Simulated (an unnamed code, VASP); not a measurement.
# MgZr2O3 in VASP and in the unnamed code

```
Mg Zr O
1.0
     2.45761    1.41890    3.88932
    -2.45761    1.41890    3.88932
     0.00000   -2.83781    3.88932
Mg Zr O
1 2 3
Direct
  0.00000 0.00000 0.00000
  0.62377 0.62377 0.62377
  0.37623 0.37623 0.37623
  0.00000 0.50000 0.00000
  0.50000 0.00000 0.00000
  0.00000 0.00000 0.50000
```

Change from the starting cell: species swapped into the Er2Al3Cu type (R-3m, No. 166).

Alike in both runs: task relaxation of cell and atoms; functional PBE; k mesh 3 × 3 × 3; occupations gaussian, width 0.15 eV; no spin polarisation.

|  | VASP | unnamed code |
| --- | --- | --- |
| version | VASP 6.6.1 | unnamed code |
| potentials or method | VASP PAW PBE potentials, release 64 (Mg, Zr_sv, O) | scalar-relativistic, plane waves, PAW |
| plane-wave cutoff (eV) | 600 | 420 |
| valence electrons in the cell | 44 | 52 |

The unnamed code gave:

| Item | Value |
| --- | --- |
| gap on the k mesh at the Fermi level, each at its own relaxed structure (eV) | none |
| relaxed volume (Å³/atom) | 13.69 |
| relaxed length of the cell vector where the two differ most in proportion (Å) | 4.413 |

What did VASP give for the same quantities?

gap on the k mesh at the Fermi level, each at its own relaxed structure (eV): none; relaxed volume (Å³/atom): 13.65; relaxed length of the cell vector where the two differ most in proportion (Å): 4.412.

A gap of «none» marks a metal or a gap that the smearing closes. VASP's potentials hold 44 valence electrons a cell and the unnamed code's 52, so a difference there can come from the potentials and not from the codes.

The k mesh is coarse, so the values compare programs but aren't converged.

How long it took:

- unnamed code: 19 s of wall time on 1 thread of an Intel Xeon at 2.7 GHz, started by `dft run input.yaml --threads 1 --pin off --max-ram 2560MiB --backend cpu --events-out ev --progress --plain --runs-dir out`.

Each time is that of a single run on a host shared with other jobs, which can slow it. The unnamed code's time covers its whole relaxation, of 13 steps. The unnamed code was a development build. These times show the scale of the cost.
